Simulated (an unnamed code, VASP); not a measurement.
## One calculation of TaMo2C3, two programs

```xyz
6
Lattice="5.1172 0.0000 0.0000 -2.5586 4.4316 0.0000 0.0000 0.0000 2.8542" Properties=species:S:1:pos:R:3 pbc="T T T"
Ta    0.0000    0.0000    0.0000
Mo    2.5586    1.4772    0.0000
Mo    0.0000    2.9544    0.0000
C     1.7376    0.0000    1.4271
C     1.6898    2.9268    1.4271
C    -0.8688    1.5048    1.4271
```

Alike in both runs: task single point; functional PBE; k mesh 6 × 6 × 6; occupations gaussian, width 0.1 eV; collinear spin.

|  | VASP | unnamed code |
| --- | --- | --- |
| version | VASP 6.6.1 | unnamed code |
| potentials or method | VASP PAW PBE potentials, release 64 (Ta_pv, Mo_sv, C) | scalar-relativistic, plane waves, PAW |
| plane-wave cutoff (eV) | 600 | 420 |
| valence electrons in the cell | 51 | 53 |

The unnamed code gave:

```
gap on the k mesh at the Fermi level (eV)                     : none
pressure (GPa)                                                : -0.3
traceless stress, the component that is largest in VASP (GPa) : -1.09
rms of the force components (eV/Å)                            : 0.007
net moment per atom (μB)                                      : 0.00
```

Question: Which values does VASP return?

Answer: gap on the k mesh at the Fermi level (eV): none; pressure (GPa): 0.2; traceless stress, the component that is largest in VASP (GPa): -1.03; rms of the force components (eV/Å): 0.015; net moment per atom (μB): 0.00.

Atom by atom the forces differ by 0.007 eV/Å (rms over components). A gap of «none» marks a metal or a gap that the smearing closes. VASP's potentials hold 51 valence electrons a cell and the unnamed code's 53, so a difference there can come from the potentials and not from the codes. The unnamed code's warnings: seeded moment not kept.

The k mesh is coarse, so the values compare programs but aren't converged. Spin-orbit coupling is off throughout.

Run times:

|  | VASP | unnamed code |
| --- | --- | --- |
| wall time | not given | 30 s |
| run on | 1 core | 1 thread |
| processor | virtual AMD Turin | Intel Xeon Platinum 8259CL (Skylake/Cascade Lake) |
| launch command | `mpirun -np 1 vasp_std > vasp.out` | `dft run input.yaml --threads 1 --pin off --max-ram 2560MiB --backend cpu --events-out ev --progress --plain --runs-dir out` |

Each run was timed once on a shared host, so it is rough. A time includes anything else that the run computed. The unnamed code was a development build. These times show the scale of the cost.
